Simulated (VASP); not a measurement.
YRh, 4 atoms in the cell. The cell holds layers a few Å apart, 4 atoms: a = 3.407 Å, b = 3.407 Å, c = 7.314 Å, α = 90.00°, β = 90.00°, γ = 90.00°. 

```yaml
Program: VASP 6.6.1
Task: single point
Functional: LDA
Potentials_or_basis: VASP PAW LDA potentials, release 64 (Y_sv, Rh_pv)
Cutoff: 400 eV
k_mesh: 5 × 5 × 3
Occupations: fermi-dirac, width 0.1 eV
Spin: no spin polarisation
Dipole_correction: no
Further_INCAR_settings: ALGO = Normal; EDIFF = 1e-06; NBANDS = 34; NELMDL = -8
```

Potentials or basis: VASP PAW LDA potentials, release 64 (Y_sv, Rh_pv).

Run with:

```bash
$ cat potpaw_LDA.64/Y_sv/POTCAR potpaw_LDA.64/Rh_pv/POTCAR > POTCAR
$ mpirun -np 1 vasp_std > vasp.out
```

Hardware: 1 thread of Intel(R) Xeon(R) Processor (Emerald Rapids), with other jobs on the host.

Q: How long does it take, and how much memory?

A: Wall time 27 s on 1 thread of Intel(R) Xeon(R) Processor (Emerald Rapids) (shared host), peak memory 0.16 GiB. Counts: scf iterations 18, k points 12.
